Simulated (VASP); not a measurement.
# Br (I4/mmm) in VASP: notebook, part 2 of 2

VASP 6.6.1. Earlier steps stand in the parts before.

### 4 Single point, PBE+D3(BJ)

This run uses another cell than the first one, of 26.26 Å³/atom.

Input file INCAR:

```
SYSTEM = Br
  PREC = Accurate
  ENCUT = 520
  EDIFF = 1E-6
  ISMEAR = 0
  SIGMA = 0.15
  LREAL = .False.
  LASPH = .True.
  NELM = 60
  ALGO = Normal
  ISIF = 2
  LWAVE = .False.
  LCHARG = .True.
  GGA = PE
  IVDW = 12
  LELF = .True.
  LVHAR = .True.
  NBANDS = 10
```

Input file KPOINTS:

```
regular mesh
0
Gamma
  22 22 22
  0 0 0
```

Input file POSCAR:

```
Br
1.0
   -1.4690500000      1.4690500000      3.0415500000
    1.4690500000     -1.4690500000      3.0415500000
    1.4690500000      1.4690500000     -3.0415500000
Br
1
Direct
    0.0000000000      0.0000000000      0.0000000000
```

Run with:

```console
$ cat potpaw_PBE.64/Br/POTCAR > POTCAR
$ mpirun -np 1 vasp_std > vasp.out
```

Run time: 2.1 min. Hardware: 1 thread of Intel Xeon Platinum 8488C (Sapphire Rapids), shared host; peak memory 0.33 GiB.

Results (log left out):

| Quantity | Value |
| --- | --- |
| Free energy | -1.6112 eV |
| Pressure | -1.2 GPa |
| Band gap on the k mesh | zero (an odd number of electrons rules out a gap without spin polarisation) |
| Dispersion energy per atom | -0.282 eV |

Stress tensor (GPa, compression positive):
```
-4.44  0.00  0.00
 0.00 -4.44  0.00
 0.00  0.00  5.34
```

Levels at points of the mesh, in eV from the Fermi level:
| k point | band 1 | band 2 | band 3 | band 4 | band 5 | band 6 | band 7 | band 8 |
| --- | --- | --- | --- | --- | --- | --- | --- | --- |
| (0.00, 0.00, 0.00) | -15.91 | -0.69 | 1.01 | 1.01 | 7.07 | 10.47 | 11.25 | 14.80 |
| (0.50, 0.00, 0.00) | -14.30 | -5.30 | -1.35 | 1.55 | 6.91 | 11.76 | 14.59 | 14.80 |
| (0.50, 0.50, 0.00) | -13.08 | -4.26 | -3.39 | -0.62 | 5.79 | 7.85 | 15.25 | 15.59 |
| (0.50, 0.50, 0.50) | -15.19 | -4.62 | 0.46 | 0.46 | 8.56 | 9.03 | 15.09 | 20.41 |

Caveat: the stress differs along the axes, from -4 to 5 GPa; an odd number of electrons without spin polarisation forces a metal; a magnetic or distorted state may lie lower.

### 5 Single point, PBE+D3(BJ)

This run uses another cell than the first one, of 26.44 Å³/atom.

Input file INCAR:

```
PREC = Accurate
ENCUT = 520
EDIFF = 1E-6
ISMEAR = 0
SIGMA = 0.15
LREAL = F
LASPH = T
NELM = 60
ALGO = Normal
ISIF = 2
LWAVE = F
LCHARG = T
GGA = PE
IVDW = 12
LELF = T
LVHAR = T
NBANDS = 10
```

Input file KPOINTS:

```
regular mesh
0
Gamma
  22 22 22
```

Input file POSCAR:

```
Br
1.0
   -1.3979500000      1.3979500000      3.3826500000
    1.3979500000     -1.3979500000      3.3826500000
    1.3979500000      1.3979500000     -3.3826500000
Br
1
Direct
    0.0000000000      0.0000000000      0.0000000000
```

Potentials or basis: VASP PAW PBE potentials, release 64 (Br).

Run with:

```console
$ cat potpaw_PBE.64/Br/POTCAR > POTCAR
$ mpirun -np 1 vasp_std > vasp.out
```

OUTCAR:

```text
PREC = Accurate
   ENCUT = 520
   EDIFF = 1E-6
   ISMEAR = 0
   LREAL = F
   LASPH = T
   NELM = 60
   ISIF = 2
   GGA = PE
   IVDW = 12
 IVDW          = 12

 ion  position               nearest neighbor table
   1  0.000  0.000  0.000-

  LATTYP: Found a body centered tetragonal cell.
 ALAT       =     2.7959000000
 C/A-ratio  =     2.4197217354

  Lattice vectors:

 A1 = (  -1.3979500000,   1.3979500000,   3.3826500000)
 A2 = (   1.3979500000,  -1.3979500000,   3.3826500000)
 A3 = (   1.3979500000,   1.3979500000,  -3.3826500000)

Analysis of symmetry for initial positions (statically):
=====================================================================
 Subroutine PRICEL returns:
 Original cell was already a primitive cell.

 Routine SETGRP: Setting up the symmetry group for a
 body centered tetragonal supercell.

 Subroutine GETGRP returns: Found 16 space group operations
 (whereof 16 operations were pure point group operations)
 out of a pool of 16 trial point group operations.

The static configuration has the point symmetry D_4h.

Analysis of symmetry for dynamics (positions and initial velocities):
=====================================================================
 Subroutine PRICEL returns:
[... 167 lines left out ...]
      3       3.4216      0.00000
      4       3.4216      0.00000
      5       7.9371      0.00000
      6      12.1387      0.00000
      7      12.9343      0.00000
      8      18.1879      0.00000
      9      18.1879      0.00000
     10      19.0694      0.00000
[... 287 lines left out ...]
 k-point    24 :      -0.4545    0.0455   -0.0000
  band No.  band energies     occupation
      1     -12.5172      2.00000
      2      -3.8117      2.00000
      3       0.3269      2.00000
      4       4.1482      0.00000
      5       8.5627      0.00000
      6      14.7087      0.00000
      7      14.8623      0.00000
      8      16.8729      0.00000
      9      19.1291      0.00000
     10      20.4767      0.00000

 [... further k-points ...]

------------------------ aborting loop because EDIFF is reached ----------------------------------------

 Edisp (eV)   -0.27677

 E8    (eV) :    -0.1099

  FORCE on cell =-STRESS in cart. coord.  units (eV):
  Direction    XX          YY          ZZ          XY          YZ          ZX
  --------------------------------------------------------------------------------------
  -------------------------------------------------------------------------------------
  Total       0.50346     0.50346     0.19652     0.00000    -0.00000     0.00000
  in kB      30.50542    30.50542    11.90747     0.00000    -0.00000     0.00000
  external pressure =       24.31 kB  Pullay stress =        0.00 kB

 VOLUME and BASIS-vectors are now :
 -----------------------------------------------------------------------------
  energy-cutoff  :      520.00
  volume of cell :       26.44
      direct lattice vectors                 reciprocal lattice vectors
    -1.397950000  1.397950000  3.382650000     0.000000000  0.357666583  0.147813105
     1.397950000 -1.397950000  3.382650000     0.357666583  0.000000000  0.147813105
     1.397950000  1.397950000 -3.382650000     0.357666583  0.357666583  0.000000000

 POSITION                                       TOTAL-FORCE (eV/Angst)
 -----------------------------------------------------------------------------------
      0.00000      0.00000      0.00000         0.000000      0.000000      0.000000
 -----------------------------------------------------------------------------------
    total drift:                                0.000000      0.000000     -0.000000

  FREE ENERGIE OF THE ION-ELECTRON SYSTEM (eV)
  ---------------------------------------------------
  free  energy   TOTEN  =        -1.6839842812 eV

  energy  without entropy=       -1.6789709203  energy(sigma->0) =       -1.68147760
```

stdout:

```text
POSCAR found type information on POSCAR Br
 POSCAR found :  1 types and       1 ions
 scaLAPACK will be used
 LDA part: xc-table for (Slater+PW92), standard interpolation
 POSCAR, INCAR and KPOINTS ok, starting setup
 FFT: planning ... GRIDC
 FFT: planning ... GRID_SOFT
 FFT: planning ... GRID
 WAVECAR not read
 entering main loop
```

Wall time 3.5 min (1 thread of Intel Xeon Platinum 8488C (Sapphire Rapids), shared host); peak memory 0.35 GiB.

Results:

* Free energy: -1.6840 eV
* Pressure: 2.4 GPa
* Band gap on the k mesh: zero (an odd number of electrons rules out a gap without spin polarisation)
* Dispersion energy per atom: -0.277 eV

Levels at points of the mesh, in eV from the Fermi level:
```csv
k point,band 2,band 3,band 4,band 5,band 6,band 7
"(0.00, 0.00, 0.00)",-2.30,1.03,1.03,5.55,9.75,10.55
"(0.50, 0.00, 0.00)",-6.36,-2.11,1.99,6.04,12.11,13.48
"(0.50, 0.50, 0.00)",-4.93,-4.51,-0.77,5.07,7.89,12.94
"(0.50, 0.50, 0.50)",-5.13,0.78,0.78,9.05,9.29,12.86
```

Caveat: an odd number of electrons without spin polarisation forces a metal; a magnetic or distorted state may lie lower.

### 6 Single point, PBE+D3(BJ)

This run uses another cell than the first one, of 26.84 Å³/atom.

Input file INCAR:

```
PREC = Accurate
ENCUT = 520
EDIFF = 1E-7
ISMEAR = 0
SIGMA = 0.15
LREAL = False
LASPH = True
NELM = 60
ALGO = Normal
ISIF = 2
LWAVE = False
LCHARG = False
GGA = PE
IVDW = 12
NBANDS = 10
```

Input file KPOINTS:

```
Automatic mesh
0
Gamma
  22 22 22
```

Input file POSCAR:

```
Br
1.0
   -1.4453500000      1.4453500000      3.2121000000
    1.4453500000     -1.4453500000      3.2121000000
    1.4453500000      1.4453500000     -3.2121000000
Br
1
Direct
    0.0000000000      0.0000000000      0.0000000000
```

Potentials or basis: VASP PAW PBE potentials, release 64 (Br).

Run with:

```console
$ cat potpaw_PBE.64/Br/POTCAR > POTCAR
$ mpirun -np 1 vasp_std > vasp.out
```

Wall time 2.9 min (1 thread of Intel Xeon Platinum 8488C (Sapphire Rapids), shared host); peak memory 0.33 GiB.

Results (log left out):

```
Free energy                : -1.6671 eV
Pressure                   : -0.7 GPa
Band gap on the k mesh     : zero (an odd number of electrons rules out a gap without spin polarisation)
Dispersion energy per atom : -0.275 eV
```

Stress tensor (GPa, compression positive):
```
-2.54  0.00  0.00
 0.00 -2.54  0.00
 0.00  0.00  2.91
```

Levels at points of the mesh, in eV from the Fermi level:
```csv
k point,band 1,band 2,band 3,band 4,band 5,band 6,band 7,band 8
"(0.00, 0.00, 0.00)",-16.12,-1.35,0.98,0.98,6.42,10.16,10.77,15.21
"(0.50, 0.00, 0.00)",-14.47,-5.58,-1.65,1.68,6.58,11.88,14.21,14.83
"(0.50, 0.50, 0.00)",-13.11,-4.41,-3.79,-0.65,5.59,7.94,14.12,14.83
"(0.50, 0.50, 0.50)",-15.60,-4.68,0.60,0.60,8.88,9.12,13.95,19.88
```

Caveat: the stress differs along the axes, from -3 to 3 GPa; an odd number of electrons without spin polarisation forces a metal; a magnetic or distorted state may lie lower.

### 7 Summary

```tsv
cell	gap on the mesh (eV)	pressure (GPa)
a = 4.034 Å, angles 140.9, 140.9, 56.5°, 1 atom	none	7.5
a = 3.789 Å, angles 135.9, 135.9, 64.1°, 1 atom	none	1.0
a = 3.683 Å, angles 133.0, 133.0, 68.7°, 1 atom	none	-1.2
a = 3.918 Å, angles 138.2, 138.2, 60.6°, 1 atom	none	2.4
a = 3.807 Å, angles 135.4, 135.4, 64.9°, 1 atom	none	-0.7
```

Alike in all rows: task single point; level PBE+D3(BJ); potentials or basis VASP PAW PBE potentials, release 64 (Br); no spin polarisation; k mesh 22 × 22 × 22; cutoff (eV) 520; smearing gaussian 0.15 eV.

Caveats: an odd number of electrons without spin polarisation forces a metal; a magnetic or distorted state may lie lower; the stress differs along the axes, from -0 to 11 GPa (at least some runs); the stress differs along the axes, from -4 to 5 GPa (at least some runs); the stress differs along the axes, from -3 to 3 GPa (at least some runs).

Total energies depend on the potentials used, so only differences within one code and one set of settings carry meaning.
